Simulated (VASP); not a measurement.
# HgTe in VASP: single point with PBE

Aim: the single point of HgTe with PBE.

Program: VASP 6.6.1. These are calculated values, not measurements. Logs are shortened: lines on timing, memory, paths and dates and some standing lists are left out, and cuts for length are marked.

## 1. The cell of the first run

The cell holds a wire or tube with vacuum around it, 4 atoms: a = 11.700 Å, b = 9.300 Å, c = 5.185 Å, α = 90.00°, β = 90.00°, γ = 90.00°.

## 2. Single point, PBE, collinear spin

File INCAR:

```
SYSTEM = HgTe
  PREC = Accurate
  ENCUT = 520
  EDIFF = 1E-6
  ISMEAR = 0
  SIGMA = 0.05
  LREAL = .FALSE.
  LASPH = .TRUE.
  NELM = 150
  ALGO = Normal
  ISIF = 2
  LWAVE = .FALSE.
  LCHARG = .FALSE.
  ISPIN = 2
  MAGMOM = 0.5 0.5 0.5 0.5
  LORBIT = 11
  GGA = PE
  NBANDS = 30
```

File KPOINTS:

```
regular mesh
0
G
  1 1 13
  0 0 0
```

File POSCAR:

```
HgTe
1.0
   11.7000000000      0.0000000000      0.0000000000
    0.0000000000      9.3000000000      0.0000000000
    0.0000000000      0.0000000000      5.1853565831
Hg Te
2 2
Direct
    0.3836618715      0.5000000000      0.0000000000
    0.6163381285      0.5000000000      0.5000000000
    0.3836618715      0.5000000000      0.5000000000
    0.6163381285      0.5000000000      0.0000000000
```

Potentials or basis: VASP PAW PBE potentials, release 64 (Hg, Te).

Run with:

```
cat potpaw_PBE.64/Hg/POTCAR potpaw_PBE.64/Te/POTCAR > POTCAR
mpirun -np 1 vasp_std > vasp.out
```

OUTCAR:

```text
SYSTEM = HgTe
   PREC = Accurate
   ENCUT = 520
   EDIFF = 1E-6
   ISMEAR = 0
   LREAL = .FALSE.
   LASPH = .TRUE.
   NELM = 150
   ISIF = 2
   ISPIN = 2
   LORBIT = 11
   GGA = PE

 ion  position               nearest neighbor table
   1  0.384  0.500  0.000-   3 2.59   3 2.59   4 2.72   2 3.76   2 3.76
   2  0.616  0.500  0.500-   4 2.59   4 2.59   3 2.72   1 3.76   1 3.76
   3  0.384  0.500  0.500-   1 2.59   1 2.59   2 2.72
   4  0.616  0.500  0.000-   2 2.59   2 2.59   1 2.72

  LATTYP: Found a simple orthorhombic cell.
 ALAT       =     5.1853565831
 B/A-ratio  =     1.7935121435
 C/A-ratio  =     2.2563539869

  Lattice vectors:

 A1 = (   0.0000000000,   0.0000000000,  -5.1853565831)
 A2 = (   0.0000000000,   9.3000000000,   0.0000000000)
 A3 = (  11.7000000000,   0.0000000000,   0.0000000000)

Analysis of symmetry for initial positions (statically):
=====================================================================
 Subroutine PRICEL returns:
 Original cell was already a primitive cell.

 Routine SETGRP: Setting up the symmetry group for a
 simple orthorhombic supercell.

 Subroutine GETGRP returns: Found  8 space group operations
 (whereof  4 operations were pure point group operations)
 out of a pool of  8 trial point group operations.

The static configuration has the point symmetry C_2v.
 The point group associated with its full space group is D_2h.

Analysis of symmetry for dynamics (positions and initial velocities):
=====================================================================
 Subroutine PRICEL returns:
 Original cell was already a primitive cell.

 Routine SETGRP: Setting up the symmetry group for a
 simple orthorhombic supercell.

 Subroutine GETGRP returns: Found  8 space group operations
 (whereof  4 operations were pure point group operations)
 out of a pool of  8 trial point group operations.

The dynamic configuration has the point symmetry C_2v.
 The point group associated with its full space group is D_2h.

Analysis of structural, dynamic, and magnetic symmetry:
=====================================================================
 Subroutine PRICEL returns:
 Original cell was already a primitive cell.

 Routine SETGRP: Setting up the symmetry group for a
 simple orthorhombic supercell.

 Subroutine GETGRP returns: Found  8 space group operations
 (whereof  4 operations were pure point group operations)
 out of a pool of  8 trial point group operations.

The overall configuration has the point symmetry C_2v.
 The point group associated with its full space group is D_2h.

 Subroutine INISYM returns: Found  8 space group operations
 (whereof  4 operations are pure point group operations),
[... 111 lines left out ...]
   LEPSILON=     F    determine dielectric tensor
   LRPA    =     F    only Hartree local field effects (RPA)
 spin polarized calculation
 Gauss-broadening in eV      SIGMA  =   0.05
  energy-cutoff  :      520.00
  volume of cell :      564.22
 maximum number of plane-waves:     15217
 NGX is ok and might be reduce to    90

 number of electron      36.0000000 magnetization       0.0023100

 Free energy of the ion-electron system (eV)
  ---------------------------------------------------
  ext. energy  EPLUGINS =         0.00000000
  ---------------------------------------------------
  free energy    TOTEN  =        -4.55917936 eV

  energy without entropy =       -4.55187965  energy(sigma->0) =       -4.55552950

 E-fermi :  -3.1504     XC(G=0):  -3.0545

 val. band max:       -3.2161543509   @ k =   0.0000   0.0000   0.3846
 cond. band min:      -3.1416018085   @ k =   0.0000   0.0000   0.3077
 fundamental gap:      0.0745525424
 Fermi energy:        -3.1504471140

 spin component 1

 k-point     1 :       0.0000    0.0000    0.0000
  band No.  band energies     occupation
      1     -15.2874      1.00000
      2     -14.5876      1.00000
      3     -10.5781      1.00000
      4     -10.4790      1.00000
      5     -10.1912      1.00000
      6     -10.0985      1.00000
[... 220 lines left out ...]
     29       3.5073      0.00000
     30       3.5515      0.00000
 Fermi energy:        -3.1504471140

 spin component 2

 k-point     1 :       0.0000    0.0000    0.0000
  band No.  band energies     occupation
      1     -15.2869      1.00000
      2     -14.5871      1.00000
      3     -10.5780      1.00000
      4     -10.4787      1.00000
      5     -10.1911      1.00000
      6     -10.0985      1.00000
[... 220 lines left out ...]
     29       3.5028      0.00000
     30       3.5493      0.00000

------------------------ aborting loop because EDIFF is reached ----------------------------------------

  FORCE on cell =-STRESS in cart. coord.  units (eV):
  Direction    XX          YY          ZZ          XY          YZ          ZX
  --------------------------------------------------------------------------------------
  -------------------------------------------------------------------------------------
  Total        6.2976915      0.0301019     17.0095927      0.0000000      0.0000000      0.0000000
  in kB       17.8831709      0.0854786     48.3011043      0.0000000      0.0000000      0.0000000
  external PRESSURE =      22.0899179 kB  Pullay stress =       0.0000000 kB

 VOLUME and BASIS-vectors are now :
 -----------------------------------------------------------------------------
  energy-cutoff  :      520.00
  volume of cell :      564.22
      direct lattice vectors                 reciprocal lattice vectors
    11.700000000  0.000000000  0.000000000     0.085470085  0.000000000  0.000000000
     0.000000000  9.300000000  0.000000000     0.000000000  0.107526882  0.000000000
     0.000000000  0.000000000  5.185356583     0.000000000  0.000000000  0.192850768

 POSITION                                       TOTAL-FORCE (eV/Angst)
 -----------------------------------------------------------------------------------
      4.48884      4.65000      0.00000        -0.971943      0.000000      0.000000
      7.21116      4.65000      2.59268         0.971943      0.000000      0.000000
      4.48884      4.65000      2.59268        -1.372398      0.000000      0.000000
      7.21116      4.65000      0.00000         1.372398      0.000000      0.000000
 -----------------------------------------------------------------------------------
    total drift:                               -0.000000      0.000000     -0.000000

  FREE ENERGIE OF THE ION-ELECTRON SYSTEM (eV)
  ---------------------------------------------------
  free  energy   TOTEN  =        -4.5591793553 eV

  energy  without entropy=       -4.5518796489  energy(sigma->0) =       -4.55552950

 total charge

# of ion       s       p       d       tot
------------------------------------------
    1        0.844   0.389   9.364  10.597
    2        0.844   0.389   9.364  10.597
    3        1.373   2.018   0.044   3.434
    4        1.373   2.018   0.044   3.434
--------------------------------------------------
tot          4.434   4.814  18.816  28.064

 magnetization (x)

# of ion       s       p       d       tot
------------------------------------------
    1        0.000   0.000   0.000   0.000
    2        0.000   0.000   0.000   0.000
    3        0.000   0.000   0.000   0.000
    4        0.000   0.000   0.000   0.000
--------------------------------------------------
tot          0.000   0.001   0.000   0.001
```

OSZICAR:

```text
N       E                     dE             d eps       ncg     rms          rms(c)
DAV:   1     0.260855560894E+03    0.26086E+03   -0.11095E+04   840   0.845E+02
DAV:   2     0.185676299489E+02   -0.24229E+03   -0.22695E+03  1112   0.180E+02
[... 17 lines left out ...]
DAV:  20    -0.455915789283E+01   -0.50457E-04   -0.14710E-05   846   0.129E-02    0.503E-03
DAV:  21    -0.455916139954E+01   -0.35067E-05   -0.11980E-06   794   0.430E-03    0.478E-03
DAV:  22    -0.455916971978E+01   -0.83202E-05   -0.86604E-06   846   0.110E-02    0.364E-03
DAV:  23    -0.455917330326E+01   -0.35835E-05   -0.14727E-06   788   0.436E-03    0.335E-03
DAV:  24    -0.455917841212E+01   -0.51089E-05   -0.41590E-06   852   0.774E-03    0.127E-03
DAV:  25    -0.455917935527E+01   -0.94315E-06   -0.91565E-07   680   0.378E-03
   1 F= -.45591794E+01 E0= -.45555295E+01  d E =-.729971E-02  mag=     0.0015
```

Run time: 4.9 min. Hardware: 1 thread of Intel Xeon Platinum 8488C (Sapphire Rapids), shared host; peak memory 0.82 GiB.

Results:

```
Free energy                                           : -4.5592 eV
Largest force                                         : 1.372 eV/Å
Band gap on the k mesh                                : zero (filled and empty bands overlap)
Net moment                                            : 0.00 μB per cell
Valence electrons inside the program's atomic spheres : Hg 10.60; Te 3.43
```

Forces in eV/Å, atoms in the order of the input:
```
Hg  -0.972  0.000  0.000
Hg   0.972  0.000  0.000
Te  -1.372  0.000  0.000
Te   1.372  0.000  0.000
```

Levels at points of the mesh, in eV from the Fermi level:
Spin up:
```
           k point  band 16  band 17  band 18  band 19  band 20  band 21
(0.00, 0.00, 0.00)    -2.15    -1.91    -0.74    -0.37     1.19     4.10
```
Spin down:
```tsv
k point	band 15	band 16	band 17	band 18	band 19	band 20	band 21	band 22
(0.00, 0.00, 0.00)	-2.85	-2.15	-1.91	-0.74	-0.37	1.19	4.10	4.13
```

Caveat: spin-orbit coupling is left out, which moves the levels of the heavy elements.

The gap in the log of VASP goes by the Fermi energy; the results here count the filled bands.